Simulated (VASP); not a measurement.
# Te4O: single point with PBE

Te4O:

```xyz
5
Lattice="4.9439 0.0000 0.0000 0.0000 4.9439 0.0000 0.0000 0.0000 4.9439" Properties=species:S:1:pos:R:3 pbc="T T T"
Te    0.0000    2.4719    2.4719
Te    2.4719    2.4719    0.0000
Te    2.4719    0.0000    2.4719
Te    0.0000    0.0000    0.0000
O     2.4719    2.4719    2.4719
```

The cell was generated, and may not be a known phase.

```
Program                : VASP 6.6.1
Task                   : single point
Functional             : PBE
Potentials or basis    : VASP PAW PBE potentials, release 64 (Te, O)
Cutoff                 : 520 eV
k mesh                 : 4 × 4 × 4
Occupations            : gaussian, width 0.1 eV
Spin                   : no spin polarisation
Dipole correction      : no
Further INCAR settings : ALGO = Normal; EDIFF = 1e-07; NBANDS = 23
```

```json
{
 "Pressure": "-0.3 GPa",
 "Band gap on the k mesh": "zero (bands 15 and 16 overlap by 1.95 eV)"
}
```

Levels at points of the mesh, in eV from the Fermi level:
| k point | band 12 | band 13 | band 14 | band 15 | band 16 | band 17 | band 18 | band 19 |
| --- | --- | --- | --- | --- | --- | --- | --- | --- |
| (0.00, 0.00, 0.00) | -0.96 | -0.96 | -0.96 | 1.20 | 1.20 | 1.20 | 3.43 | 3.43 |
| (0.50, 0.00, 0.00) | -1.57 | -1.57 | -1.56 | -1.16 | -0.70 | 0.34 | 0.34 | 2.73 |
| (0.50, 0.50, 0.00) | -2.27 | -2.27 | -2.19 | -1.86 | 0.61 | 1.21 | 1.45 | 1.45 |
| (0.50, 0.50, 0.50) | -3.09 | 0.71 | 0.71 | 1.25 | 1.25 | 1.25 | 1.33 | 1.33 |

Wall time 28 s on 1 thread of Intel(R) Xeon(R) Platinum 8488C (Sapphire Rapids), on a shared host, peak memory 0.24 GiB.

Caveat: spin-orbit coupling is left out, which moves the levels of the heavy elements.
